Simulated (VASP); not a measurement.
# MgSe (Fm-3m) in VASP: settings compared

MgSe is run at these levels: PBE, LDA, r2SCAN, r2SCANh+D3(BJ); tasks: single point.

All numbers are computed with VASP 6.6.1; they aren't measurements. Logs are shortened: lines on timing, memory, paths and dates and some standing lists are left out, and cuts for length are marked.

### Step 1. The cell of the first run

The structure is cubic, space group Fm-3m (No. 225). The conventional cell has a = 5.451 Å, b = 5.451 Å, c = 5.451 Å, α = 90.00°, β = 90.00°, γ = 90.00°. Within 3.6 Å of Se (site symmetry m-3m) lie 6 Mg at 2.73 Å. Mg (site symmetry m-3m) has 6 Se at 2.73 Å within 3.6 Å.

### Step 2. Single point, PBE

Input file INCAR:

```
SYSTEM = MgSe
ALGO = Normal
EDIFF = 1E-6
ENCUT = 600
GGA = PE
GGA_COMPAT = .FALSE.
ISIF = 2
ISMEAR = -1
LASPH = .TRUE.
LCHARG = .FALSE.
LREAL = .FALSE.
LWAVE = .FALSE.
NBANDS = 11
NELM = 120
PREC = Accurate
SIGMA = 0.02
```

Input file KPOINTS:

```
k-points
0
G
  3 3 3
  0 0 0
```

Input file POSCAR:

```
MgSe
1.0
    0.0000000000      2.7255000000      2.7255000000
    2.7255000000      0.0000000000      2.7255000000
    2.7255000000      2.7255000000      0.0000000000
Se Mg
1 1
Direct
    0.5000000000      0.5000000000      0.5000000000
    0.0000000000      0.0000000000      0.0000000000
```

Potentials or basis: VASP PAW PBE potentials, release 64 (Se, Mg).

On the command line:

```console
cat potpaw_PBE.64/Se/POTCAR potpaw_PBE.64/Mg/POTCAR > POTCAR
mpirun -np 1 vasp_std > vasp.out
```

OUTCAR:

```text
SYSTEM = MgSe
   EDIFF = 1E-6
   ENCUT = 600
   GGA = PE
   ISIF = 2
   ISMEAR = -1
   LASPH = .TRUE.
   LREAL = .FALSE.
   NELM = 120
   PREC = Accurate

 ion  position               nearest neighbor table
   1  0.500  0.500  0.500-   2 2.73   2 2.73   2 2.73   2 2.73   2 2.73   2 2.73
   2  0.000  0.000  0.000-   1 2.73   1 2.73   1 2.73   1 2.73   1 2.73   1 2.73

  LATTYP: Found a face centered cubic cell.
 ALAT       =     5.4510000000

  Lattice vectors:

 A1 = (   0.0000000000,   2.7255000000,   2.7255000000)
 A2 = (   2.7255000000,   0.0000000000,   2.7255000000)
 A3 = (   2.7255000000,   2.7255000000,   0.0000000000)

Analysis of symmetry for initial positions (statically):
[... 33 lines left out ...]
                                     Primitive cell

  volume of cell :      40.4919

  direct lattice vectors                    reciprocal lattice vectors
     0.000000000  2.725500000  2.725500000    -0.183452578  0.183452578  0.183452578
     2.725500000  0.000000000  2.725500000     0.183452578 -0.183452578  0.183452578
     2.725500000  2.725500000  0.000000000     0.183452578  0.183452578 -0.183452578

  length of vectors
     3.854439064  3.854439064  3.854439064     0.317749185  0.317749185  0.317749185

  position of ions in fractional coordinates (direct lattice)
     0.500000000  0.500000000  0.500000000
     0.000000000  0.000000000  0.000000000

  ion indices of the primitive-cell ions
   primitive index   ion index
                 1           1
                 2           2

----------------------------------------------------------------------------------------

 KPOINTS: k-points

Automatic generation of k-mesh.
 Grid dimensions read from file:
 generate k-points for:    3    3    3

 Generating k-lattice:

  Cartesian coordinates                     Fractional coordinates (reciprocal lattice)
    -0.061150859  0.061150859  0.061150859     0.333333333  0.000000000  0.000000000
     0.061150859 -0.061150859  0.061150859     0.000000000  0.333333333  0.000000000
     0.061150859  0.061150859 -0.061150859     0.000000000  0.000000000  0.333333333

  Length of vectors
     0.105916395  0.105916395  0.105916395

  Shift w.r.t. Gamma in fractional coordinates (k-lattice)
     0.000000000  0.000000000  0.000000000

 Subroutine IBZKPT returns following result:
 ===========================================

 Found      4 irreducible k-points:

 Following reciprocal coordinates:
[... 26 lines left out ...]
   NSW    =      0    number of steps for IOM
   IBRION =     -1    ionic relax: 0-MD 1-quasi-New 2-CG
   NFREE  =      0    steps in history (QN), initial steepest desc. (CG)
   ISIF   =      2    stress and relaxation
   ISYM   =      2    0-nonsym 1-usesym 2-fastsym
   POTIM  = 0.5000    time-step for ionic-motion
   TEBEG  =    0.0;   TEEND  =   0.0 temperature during run
   PSTRESS=    0.0 pullay stress
   NELECT =       8.0000    total number of electrons
   NUPDOWN=      -1.0000    fix difference up-down
   EMIN   =  10.00;   EMAX   =-10.00  energy-range for DOS
   EFERMI =   0.00;   METHOD = LEGACY
   ISMEAR =    -1;   SIGMA  =   0.02  broadening in eV -4-tet -1-fermi 0-gaus
   EFERMI_NEDOS =   21; number of points for ismear=-14 and -15
   IALGO  =     38    algorithm
   IMIX   =      4    mixing-type and parameters
     AMIX     =   0.40;   BMIX     =  1.00
     AMIX_MAG =   1.60;   BMIX_MAG =  1.00
  volume/ion in A,a.u.               =      20.25       136.63
  Fermi-wavevector in a.u.,A,eV,Ry     =   0.953488  1.801831 12.369596  0.909140
  Thomas-Fermi vector in A             =   2.082148
   LORBIT       =      0    0 simple, 1 ext, 2 COOP (PROOUT), +10 PAW based schemes
   GGA     = PE    functional components
   LHFCALC =     F    Hartree Fock is set to
   AEXX    =    0.0000 exact exchange contribution
   IVDW    =     0    specifies the selected vdW correction
   LEPSILON=     F    determine dielectric tensor
   LRPA    =     F    only Hartree local field effects (RPA)
 non-spin polarized calculation
  energy-cutoff  :      600.00
  volume of cell :       40.49
 maximum number of plane-waves:      1363
   NGX = 15   NGY = 15   NGZ = 15

 number of electron       8.0000000 magnetization

 Free energy of the ion-electron system (eV)
  ---------------------------------------------------
  ext. energy  EPLUGINS =         0.00000000
  ---------------------------------------------------
  free energy    TOTEN  =        -7.18069289 eV

  energy without entropy =       -7.18069289  energy(sigma->0) =       -7.18069289

 E-fermi :   3.8137     XC(G=0):  -9.4535

 val. band max:        3.3370192701   @ k =   0.0000   0.0000   0.0000
 cond. band min:       5.8908739311   @ k =   0.0000   0.0000   0.0000
 fundamental gap:      2.5538546610
 Fermi energy:         3.8137342681

 k-point     1 :       0.0000    0.0000    0.0000
  band No.  band energies     occupation
      1      -9.5982      2.00000
      2       3.3370      2.00000
      3       3.3370      2.00000
      4       3.3370      2.00000
      5       5.8909      0.00000
      6      10.6750      0.00000
      7      10.6750      0.00000
      8      10.6750      0.00000
      9      13.2330      0.00000
     10      13.2330      0.00000
     11      14.2587      0.00000
[... 29 lines left out ...]
 k-point     4 :      -0.3333    0.3333    0.0000
  band No.  band energies     occupation
      1      -8.1922      2.00000
      2      -0.4909      2.00000
      3      -0.1080      2.00000
      4       2.1307      2.00000
      5       6.8178      0.00000
      6      10.6088      0.00000
      7      11.3673      0.00000
      8      12.3063      0.00000
      9      13.4561      0.00000
     10      14.9735      0.00000
     11      17.9410      0.00000

------------------------ aborting loop because EDIFF is reached ----------------------------------------

  FORCE on cell =-STRESS in cart. coord.  units (eV):
  Direction    XX          YY          ZZ          XY          YZ          ZX
  --------------------------------------------------------------------------------------
  -------------------------------------------------------------------------------------
  Total        0.8998640      0.8998640      0.8998640      0.0000000     -0.0000000     -0.0000000
  in kB       35.6056495     35.6056495     35.6056495      0.0000000     -0.0000000     -0.0000000
  external PRESSURE =      35.6056495 kB  Pullay stress =       0.0000000 kB

 VOLUME and BASIS-vectors are now :
 -----------------------------------------------------------------------------
  energy-cutoff  :      600.00
  volume of cell :       40.49
      direct lattice vectors                 reciprocal lattice vectors
     0.000000000  2.725500000  2.725500000    -0.183452578  0.183452578  0.183452578
     2.725500000  0.000000000  2.725500000     0.183452578 -0.183452578  0.183452578
     2.725500000  2.725500000  0.000000000     0.183452578  0.183452578 -0.183452578

 POSITION                                       TOTAL-FORCE (eV/Angst)
 -----------------------------------------------------------------------------------
      2.72550      2.72550      2.72550         0.000000     -0.000000      0.000000
      0.00000      0.00000      0.00000        -0.000000      0.000000     -0.000000
 -----------------------------------------------------------------------------------
    total drift:                               -0.000000     -0.000000      0.000000

  FREE ENERGIE OF THE ION-ELECTRON SYSTEM (eV)
  ---------------------------------------------------
  free  energy   TOTEN  =        -7.1806928916 eV

  energy  without entropy=       -7.1806928916  energy(sigma->0) =       -7.18069289
```

OSZICAR:

```text
N       E                     dE             d eps       ncg     rms          rms(c)
DAV:   1     0.201197453894E+02    0.20120E+02   -0.38309E+03    88   0.666E+02
DAV:   2    -0.627109513758E+01   -0.26391E+02   -0.25675E+02   116   0.920E+01
DAV:   3    -0.754709841771E+01   -0.12760E+01   -0.12743E+01   106   0.211E+01
DAV:   4    -0.755295159128E+01   -0.58532E-02   -0.58529E-02    97   0.172E+00
DAV:   5    -0.755298611953E+01   -0.34528E-04   -0.34528E-04   100   0.141E-01    0.307E+00
DAV:   6    -0.723450502510E+01    0.31848E+00   -0.56343E-01    91   0.280E+00    0.195E+00
DAV:   7    -0.717992539776E+01    0.54580E-01   -0.27402E-01    94   0.208E+00    0.101E+00
DAV:   8    -0.718072575152E+01   -0.80035E-03   -0.11456E-02    91   0.592E-01    0.241E-01
DAV:   9    -0.718067073497E+01    0.55017E-04   -0.21594E-04    97   0.851E-02    0.131E-01
DAV:  10    -0.718069922188E+01   -0.28487E-04   -0.17176E-04    91   0.586E-02    0.412E-02
DAV:  11    -0.718069274278E+01    0.64791E-05   -0.26669E-05    91   0.207E-02    0.130E-02
DAV:  12    -0.718069289158E+01   -0.14881E-06   -0.30364E-06    85   0.804E-03
   1 F= -.71806929E+01 E0= -.71806929E+01  d E =-.491088E-11
```

stdout:

```text
POSCAR found type information on POSCAR SeMg
 POSCAR found :  2 types and       2 ions
 scaLAPACK will be used
 LDA part: xc-table for (Slater+PW92), standard interpolation
 POSCAR, INCAR and KPOINTS ok, starting setup
 FFT: planning ... GRIDC
 FFT: planning ... GRID_SOFT
 FFT: planning ... GRID
 WAVECAR not read
 entering main loop
```

It took 8.9 s on 1 thread of Intel Xeon 8259CL, shared host; peak memory 0.17 GiB.

What came out:

| Quantity | Value |
| --- | --- |
| Free energy | -7.1807 eV |
| Pressure | 3.6 GPa |
| Band gap on the k mesh | 2.55 eV, direct |

Levels at points of the mesh, in eV from the valence-band top:
```csv
k point,band 1,band 2,band 3,band 4,band 5,band 6,band 7,band 8
"(0.00, 0.00, 0.00)",-12.94,0.00,0.00,0.00,2.55,7.34,7.34,7.34
```

Caveat: the k points lie up to 0.67 Å⁻¹ apart.

### Step 3. Single point, PBE

Input file INCAR:

```
ALGO = Normal
EDIFF = 1E-6
ENCUT = 600
GGA = PE
GGA_COMPAT = False
ISIF = 2
ISMEAR = -1
LASPH = True
LCHARG = False
LREAL = False
LWAVE = False
NBANDS = 11
NELM = 120
PREC = Accurate
SIGMA = 0.05
```

Input file KPOINTS:

```
k-points
0
Gamma
  6 6 6
```

POSCAR is that of step 2.

Potentials or basis: VASP PAW PBE potentials, release 64 (Se, Mg).

On the command line:

```console
cat potpaw_PBE.64/Se/POTCAR potpaw_PBE.64/Mg/POTCAR > POTCAR
mpirun -np 1 vasp_std > vasp.out
```

It took 6.3 s on 1 thread of Intel Xeon Platinum 8488C (Sapphire Rapids), shared host; peak memory 0.17 GiB.

The run converged. Its results:

```yaml
Free_energy: -7.4786 eV
Pressure: 1.9 GPa
Band_gap_on_the_k_mesh: 1.80 eV, indirect (least direct gap 2.60 eV)
```

Levels at points of the mesh, in eV from the valence-band top:
| k point | band 2 | band 3 | band 4 | band 5 | band 6 | band 7 |
| --- | --- | --- | --- | --- | --- | --- |
| (0.00, 0.00, 0.00) | 0.00 | 0.00 | 0.00 | 2.60 | 7.41 | 7.41 |
| (0.50, 0.00, 0.00) | -4.95 | -0.58 | -0.58 | 3.82 | 6.10 | 6.10 |
| (0.50, 0.50, 0.00) | -4.27 | -1.79 | -1.79 | 1.80 | 3.96 | 11.75 |

### Step 4. Single point, LDA

Input file INCAR:

```
ALGO = Normal ; EDIFF = 1E-6
ENCUT = 600 ; GGA_COMPAT = F
ISIF = 2 ; ISMEAR = -1
LASPH = T ; LCHARG = F
LREAL = F ; LWAVE = F
NBANDS = 11 ; NELM = 120
PREC = Accurate ; SIGMA = 0.05
```

Input file KPOINTS:

```
k-points
0
Gamma
  8 8 8
```

POSCAR is that of step 3.

Potentials or basis: VASP PAW LDA potentials, release 64 (Se, Mg).

On the command line:

```console
cat potpaw_LDA.64/Se/POTCAR potpaw_LDA.64/Mg/POTCAR > POTCAR
mpirun -np 1 vasp_std > vasp.out
```

Wall time 11 s (1 thread of Intel Xeon 6975P-C, shared host); peak memory 0.16 GiB.

Results (log left out):

```yaml
Free_energy: -8.5899 eV
Pressure: -2.4 GPa
Band_gap_on_the_k_mesh: 1.65 eV, indirect (least direct gap 2.40 eV)
```

Levels at points of the mesh, in eV from the valence-band top:
| k point | band 2 | band 3 | band 4 | band 5 | band 6 | band 7 |
| --- | --- | --- | --- | --- | --- | --- |
| (0.00, 0.00, 0.00) | 0.00 | 0.00 | 0.00 | 2.40 | 7.36 | 7.36 |
| (0.50, 0.00, 0.00) | -4.99 | -0.58 | -0.58 | 3.71 | 6.00 | 6.00 |
| (0.50, 0.50, 0.00) | -4.29 | -1.80 | -1.80 | 1.65 | 3.89 | 11.59 |

### Step 5. Single point, r2SCAN

POSCAR is that of step 4.

Input file INCAR.step1:

```
SYSTEM = MgSe
  PREC = Accurate
  ENCUT = 660
  ISMEAR = -1
  SIGMA = 0.05
  LREAL = .FALSE.
  LASPH = .TRUE.
  NELM = 120
  NBANDS = 11
  GGA = PE
  ALGO = Normal
  EDIFF = 1E-5
  LWAVE = .TRUE.
  LCHARG = .FALSE.
  GGA_COMPAT = .FALSE.
```

Input file INCAR.step2:

```
SYSTEM = MgSe
  PREC = Accurate
  ENCUT = 660
  EDIFF = 1E-6
  ISMEAR = -1
  SIGMA = 0.05
  LREAL = .FALSE.
  LASPH = .TRUE.
  NELM = 120
  ALGO = Normal
  ISIF = 2
  LWAVE = .FALSE.
  LCHARG = .FALSE.
  METAGGA = R2SCAN
  LMIXTAU = .TRUE.
  NBANDS = 11
  ISTART = 1
  GGA_COMPAT = .FALSE.
```

Input file KPOINTS:

```
regular mesh
0
G
  8 8 8
  0 0 0
```

Potentials or basis: VASP PAW PBE potentials, release 64 (Se, Mg).

On the command line:

```console
cat potpaw_PBE.64/Se/POTCAR potpaw_PBE.64/Mg/POTCAR > POTCAR
cp INCAR.step1 INCAR
mpirun -np 1 vasp_std > vasp.out
cp INCAR.step2 INCAR
mpirun -np 1 vasp_std > vasp.out
```

Run time: 52 s. Hardware: 1 thread of Intel Xeon 6975P-C, shared host; peak memory 0.19 GiB.

The run converged. Its results:

| Item | Value |
| --- | --- |
| Free energy | -21.3811 eV |
| Pressure | 0.5 GPa |
| Band gap on the k mesh | 2.46 eV, indirect (least direct gap 3.50 eV) |

Levels at points of the mesh, in eV from the valence-band top:
```
           k point  band 1  band 2  band 3  band 4  band 5  band 6  band 7  band 8
(0.00, 0.00, 0.00)  -13.39    0.00    0.00    0.00    3.50    8.03    8.03    8.03
(0.50, 0.00, 0.00)  -12.23   -4.98   -0.61   -0.61    4.52    6.71    6.71    9.67
(0.50, 0.50, 0.00)  -11.89   -4.32   -1.82   -1.82    2.46    4.53   12.86   13.29
```

Caveat: the PAW data sets were made with another functional, which shifts forces and pressure a little.

### Step 6. Single point, r2SCANh+D3(BJ), collinear spin, ferromagnetic start

POSCAR is that of step 5.

Input file INCAR.step1:

```
PREC = Accurate
ENCUT = 580
EDIFF = 1E-5
ISMEAR = -1
SIGMA = 0.1
LREAL = False
LASPH = True
NELM = 200
ALGO = Normal
ISIF = 2
LWAVE = True
LCHARG = False
ISPIN = 2
MAGMOM = 0.5 0
LORBIT = 11
NBANDS = 15
GGA = PE
GGA_COMPAT = False
```

Input file INCAR.step2:

```
PREC = Accurate
ENCUT = 580
EDIFF = 1E-6
ISMEAR = -1
SIGMA = 0.1
LREAL = False
LASPH = True
NELM = 200
ALGO = Normal
ISIF = 2
LWAVE = False
LCHARG = False
ISPIN = 2
MAGMOM = 0.5 0
LORBIT = 11
METAGGA = R2SCAN
LHFCALC = True
AEXX = 0.1
LMIXTAU = True
PRECFOCK = Normal
IVDW = 12
VDW_S6 = 1.0
VDW_S8 = 1.1236
VDW_A1 = 0.4709
VDW_A2 = 5.9157
NBANDS = 15
ISTART = 1
GGA_COMPAT = False
```

Input file KPOINTS:

```
Automatic mesh
0
Gamma
  5 5 5
```

Potentials or basis: VASP PAW PBE potentials, release 64 (Se, Mg).

On the command line:

```console
cat potpaw_PBE.64/Se/POTCAR potpaw_PBE.64/Mg/POTCAR > POTCAR
cp INCAR.step1 INCAR
mpirun -np 1 vasp_std > vasp.out
cp INCAR.step2 INCAR
mpirun -np 1 vasp_std > vasp.out
```

Run time: 15 min. Hardware: 1 thread of Intel Xeon 6975P-C, shared host; peak memory 0.23 GiB.

Results (log left out):

```
Free energy                                           : -21.1510 eV
Pressure                                              : -1.4 GPa
Band gap on the k mesh                                : 3.41 eV, indirect (least direct gap 4.03 eV)
Net moment                                            : 0.00 μB per cell
Valence electrons inside the program's atomic spheres : Se 4.03; Mg 0.28
Dispersion energy per atom                            : -0.200 eV
```

Levels at points of the mesh, in eV from the valence-band top:
Spin up:
| k point | band 1 | band 2 | band 3 | band 4 | band 5 | band 6 | band 7 | band 8 | band 9 |
| --- | --- | --- | --- | --- | --- | --- | --- | --- | --- |
| (0.00, 0.00, 0.00) | -13.84 | 0.00 | 0.00 | 0.00 | 4.03 | 8.64 | 8.64 | 8.64 | 11.26 |
Spin down:
```csv
k point,band 1,band 2,band 3,band 4,band 5,band 6,band 7,band 8,band 9
"(0.00, 0.00, 0.00)",-13.84,0.00,0.00,0.00,4.03,8.64,8.64,8.64,11.26
```

Caveat: three body term missing; the PAW data sets were made with another functional, which shifts forces and pressure a little. A k mesh can miss the band edges.

### Step 7. The runs side by side

```csv
level,potentials or basis,spin,k mesh,cutoff (eV),smearing,grid for exact exchange (PRECFOCK),gap on the mesh (eV),pressure (GPa)
PBE,"VASP PAW PBE potentials, release 64 (Se, Mg)",off,3 × 3 × 3,600,fermi-dirac 0.02 eV,-,2.55,3.6
PBE,"VASP PAW PBE potentials, release 64 (Se, Mg)",off,6 × 6 × 6,600,fermi-dirac 0.05 eV,-,1.80,1.9
LDA,"VASP PAW LDA potentials, release 64 (Se, Mg)",off,8 × 8 × 8,600,fermi-dirac 0.05 eV,-,1.65,-2.4
r2SCAN,"VASP PAW PBE potentials, release 64 (Se, Mg)",off,8 × 8 × 8,660,fermi-dirac 0.05 eV,-,2.46,0.5
r2SCANh+D3(BJ),"VASP PAW PBE potentials, release 64 (Se, Mg)","collinear, ferromagnetic start",5 × 5 × 5,580,fermi-dirac 0.1 eV,Normal,3.41,-1.4
```

Alike in all rows: task single point; cell as given.

Caveats: some runs use coarse meshes; the PAW data sets were made with another functional, which shifts forces and pressure a little (some runs); three body term missing (some runs).

Total energies depend on the potentials used, so only differences within one code and one set of settings carry meaning.
